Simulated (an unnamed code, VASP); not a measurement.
One calculation of K2H, two programs

```
CELL_PARAMETERS angstrom
-3.76129 3.76129 3.62134
3.76129 -3.76129 3.62134
3.76129 3.76129 -3.62134
ATOMIC_POSITIONS crystal
K 0.71775 0.21775 0.93550
K 0.21775 0.28225 0.50000
K 0.28225 0.78225 0.06450
K 0.78225 0.71775 0.50000
H 0.25000 0.25000 0.00000
H 0.75000 0.75000 0.00000
```

Alike in both runs: functional PBE; k mesh 4 × 4 × 4; occupations gaussian, width 0.1 eV; no spin polarisation.

The unnamed code relaxed the structure, and its values are those at the end. VASP's run is a single point on that final structure, the one shown.

```csv
,VASP,unnamed code
version,VASP 6.6.1,unnamed code
potentials or method,"VASP PAW PBE potentials, release 64 (K_sv, H)","scalar-relativistic, plane waves, PAW"
plane-wave cutoff (eV),520,420
valence electrons in the cell,38,38
```

|  | VASP | unnamed code | unnamed code less VASP |
| --- | --- | --- | --- |
| gap on the k mesh at the Fermi level (eV) | none | none | - |
| pressure (GPa) | 0.0 | 0.0 | +0.02 |
| rms of the force components (eV/Å) | 0.004 | 0.004 | +0.0002 |

A gap of «none» marks a metal or a gap that the smearing closes.

Run times:

- unnamed code: 24 s of wall time on 1 thread of an Arm Neoverse V2, started by `dft run input.yaml --threads 1 --pin off --max-ram 2560MiB --backend cpu --events-out ev --progress --plain --runs-dir out`.

Each time is that of a single run on a host shared with other jobs, which can slow it. The unnamed code's time covers its whole relaxation, of 7 steps. The unnamed code was a development build. These times show the scale of the cost.
